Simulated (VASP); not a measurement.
HfO2, 3 atoms in the cell. The cell holds a slab with vacuum, 3 atoms: a = 3.502 Å, b = 3.502 Å, c = 32.000 Å, α = 90.00°, β = 90.00°, γ = 120.00°. 

```yaml
Program: VASP 6.6.1
Task: single point
Functional: PBE
Dispersion: D3(BJ)
Potentials_or_basis: VASP PAW PBE potentials, release 64 (Hf_pv, O)
Cutoff: 520 eV
k_mesh: 9 × 9 × 1
Occupations: gaussian, width 0.02 eV
Spin: no spin polarisation
Dipole_correction: yes
Further_INCAR_settings: ALGO = Normal; EDIFF = 1e-06; NBANDS = 18; NELMDL = -8
```

Potentials or basis: VASP PAW PBE potentials, release 64 (Hf_pv, O).

Command:

```bash
$ cat potpaw_PBE.64/Hf_pv/POTCAR potpaw_PBE.64/O/POTCAR > POTCAR
$ mpirun -np 1 vasp_std > vasp.out
```

Hardware: 1 thread of Intel Xeon 8481C, with other jobs on the host.

**Question.** How long does it take, and how much memory?

**Answer.** It took 2.4 min on 1 thread of Intel Xeon 8481C, with other jobs on the host, peak memory 0.49 GiB. Counts: scf iterations 25, k points 12.
